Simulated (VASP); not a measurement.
A run of VASP 6.6.1:

INCAR

```
ALGO = Normal
DIPOL = 0.5 0.5 0.500
EDIFF = 1E-6
ENCUT = 420
GGA = PE
GGA_COMPAT = F
IDIPOL = 3
ISIF = 2
ISMEAR = 0
LASPH = T
LCHARG = T
LDIPOL = T
LELF = T
LREAL = F
LVACPOTAV = T
LVHAR = T
LWAVE = F
NBANDS = 11
NELM = 120
NELMDL = -8
PREC = Accurate
SIGMA = 0.02
```

File KPOINTS:

```
k-points
0
Gamma
  12 12 1
```

Contents of POSCAR:

```
BP
1.0
    3.3450000000      0.0000000000      0.0000000000
   -1.6725000000      2.8968549757      0.0000000000
    0.0000000000      0.0000000000     28.0000000000
B P
1 1
Direct
    0.3333333333      0.6666666667      0.5051071429
    0.6666666667      0.3333333333      0.4948928571
```

Potentials or basis: VASP PAW PBE potentials, release 64 (B, P).

Launch:

```sh
$ cat potpaw_PBE.64/B/POTCAR potpaw_PBE.64/P/POTCAR > POTCAR
$ mpirun -np 1 vasp_std > vasp.out
```

Hardware: 1 thread of Intel Xeon 8481C, with other jobs on the host.

Q: How long does it take, and how much memory?

A: Run time: 2 min on 1 thread of Intel Xeon 8481C, with other jobs on the host, peak memory 0.32 GiB. Counts: scf iterations 25, k points 19.
